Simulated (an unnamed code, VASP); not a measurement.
Two plane-wave programs on Al2BN3

```
Al B N
1.0
     2.34818   -4.06716    0.00000
     2.34818    4.06716    0.00000
    -1.56545    0.00000    3.65493
Al B N
2 1 3
Cartesian
  1.5655 -2.7114 0.0036
  1.5655 2.7114 0.0036
  1.5655 0.0000 0.0036
  2.3482 1.3557 0.0063
  0.0000 0.0000 0.0063
  2.3482 -1.3557 0.0063
```

Alike in both runs: task relaxation of cell and atoms; functional PBE; k mesh 4 × 4 × 6; occupations gaussian, width 0.1 eV; no spin polarisation.

|  | VASP | unnamed code |
| --- | --- | --- |
| version | VASP 6.6.1 | unnamed code |
| potentials or method | VASP PAW PBE potentials, release 64 (Al, B, N), cutoff 600 eV | scalar-relativistic, plane waves, PAW |
| valence electrons in the cell | 24 | 24 |

The unnamed code gave:

| Property | Result |
| --- | --- |
| gap on the k mesh at the Fermi level, each at its own relaxed structure (eV) | 2.85 |
| relaxed volume (Å³/atom) | 9.70 |
| relaxed cell length with the largest relative difference (Å) | 3.113 |

**Question.** What did VASP give for the same quantities?

**Answer.** gap on the k mesh at the Fermi level, each at its own relaxed structure (eV): 2.84; relaxed volume (Å³/atom): 9.69; relaxed cell length with the largest relative difference (Å): 3.110.

Noted on VASP's run: the volume moved by over 15 %.

Cost of the runs:

- unnamed code: 40 s of wall time on 1 thread of an Intel Xeon 6975P-C (Granite Rapids), started by `dft run input.yaml --threads 1 --pin off --max-ram 2560MiB --backend cpu --events-out ev --progress --plain --runs-dir out`.

Each run was timed once on a host shared with other jobs, which can slow it. The unnamed code's time covers its whole relaxation, of 17 steps. The unnamed code was a development build. These times show the scale of the cost.
